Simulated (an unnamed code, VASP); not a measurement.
CdF2 in VASP and in the unnamed code

File POSCAR:

```
CdF2
1.0
    0.0000000000      2.6825809990      2.6825809990
    2.6825809990      0.0000000000      2.6825809990
    2.6825809990      2.6825809990      0.0000000000
Cd F
1 2
Direct
    0.0000000000      0.0000000000      0.0000000000
    0.2500000000      0.2500000000      0.2500000000
    0.7500000000      0.7500000000      0.7500000000
```

Contents of INCAR.step1:

```
SYSTEM = CdF2
ALGO = Normal ; EDIFF = 1E-5
ENCUT = 520 ; GGA = PE
GGA_COMPAT = .FALSE. ; ISIF = 2
ISMEAR = 0 ; LASPH = .TRUE.
LCHARG = .FALSE. ; LREAL = .FALSE.
LWAVE = .TRUE. ; NBANDS = 24
NELM = 120 ; PREC = Accurate
SIGMA = 0.01
```

INCAR.step2

```
SYSTEM = CdF2
ALGO = Normal ; EDIFF = 1E-6
ENCUT = 520 ; GGA = PE
GGA_COMPAT = .FALSE. ; HFSCREEN = 0.2079
ISIF = 2 ; ISMEAR = 0
ISTART = 1 ; LASPH = .TRUE.
LCHARG = .FALSE. ; LHFCALC = .TRUE.
LREAL = .FALSE. ; LWAVE = .FALSE.
NBANDS = 24 ; NELM = 120
PREC = Accurate ; PRECFOCK = Normal
SIGMA = 0.01
```

The input KPOINTS:

```
k-points
0
G
  4 4 4
  0 0 0
```

Input for the unnamed code:

```yaml
crystal:
  lattice:
    - [0.0, 2.682580999, 2.682580999]
    - [2.682580999, 0.0, 2.682580999]
    - [2.682580999, 2.682580999, 0.0]
  atoms:
    - { symbol: Cd, position: [0.0, 0.0, 0.0] }
    - { symbol: F, position: [0.25, 0.25, 0.25] }
    - { symbol: F, position: [0.75, 0.75, 0.75] }
kpoints:
  mp_grid: { grid: [4, 4, 4] }
hamiltonian:
  xc: hse06
scf:
  occupations: { method: fixed }
  n_extra_bands: 4
  mixing: { preconditioner: none }
output:
  forces: true
  stress: true
  eigenvalues: true
```

Alike in both runs: task single point; functional HSE06; k mesh 4 × 4 × 4; no spin polarisation.

```csv
,VASP,unnamed code
version,VASP 6.6.1,unnamed code
potentials or method,"VASP PAW PBE potentials, release 64 (Cd_sv_GW, F)",plane waves
plane-wave cutoff (eV),520,420
occupations,"gaussian, width 0.01 eV",fixed
valence electrons in the cell,34,34
```

|  | VASP | unnamed code | unnamed code less VASP |
| --- | --- | --- | --- |
| gap on the k mesh at the Fermi level (eV) | 5.24 | 5.26 | +0.022 |

The unnamed code's warnings: stress exchange threshold loose, stress scf threshold loose.

The k mesh is coarse, so the values compare programs but aren't converged.

Run times:

|  | VASP | unnamed code |
| --- | --- | --- |
| wall time | not given | 6.3 s |
| run on | 1 core | 4 threads |
| processor | Intel Xeon 6975P-C (Granite Rapids) | Arm Neoverse N1 |
| launch command | `mpirun -np 1 vasp_std > vasp.out` | `dft run input.yaml --threads 4 --pin off --max-ram 3686MiB --backend cpu --events-out ev --progress --plain --runs-dir out` |

Each time is that of a single run on a shared host, so it is rough. A run may also have computed things that aren't shown. The unnamed code was a development build.
